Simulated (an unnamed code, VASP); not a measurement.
Tl: VASP beside the unnamed code

```xyz
2
Lattice="0.0000 3.3576 3.3576 3.3576 0.0000 3.3576 3.3576 3.3576 0.0000" Properties=species:S:1:pos:R:3 pbc="T T T"
Tl    0.8394    0.8394    0.8394
Tl    5.8757    5.8757    5.8757
```

Alike in both runs: task relaxation of cell and atoms; functional PBE; k mesh 8 × 8 × 8; occupations fermi-dirac, width 0.1 eV; no spin polarisation.

|  | VASP | unnamed code |
| --- | --- | --- |
| version | VASP 6.6.1 | unnamed code |
| potentials or method | VASP PAW PBE potentials, release 64 (Tl_d), cutoff 600 eV | plane waves (420 eV) with PAW, scalar-relativistic |
| valence electrons in the cell | 26 | 26 |

```tsv
	VASP	unnamed code	unnamed code less VASP
relaxed volume (Å³/atom)	45.20	45.35	+0.146
relaxed cell length with the largest relative difference (Å)	5.038	5.043	+0.0054
```

Spin-orbit coupling is off throughout. Noted on VASP's run: the volume moved by over 15 %.
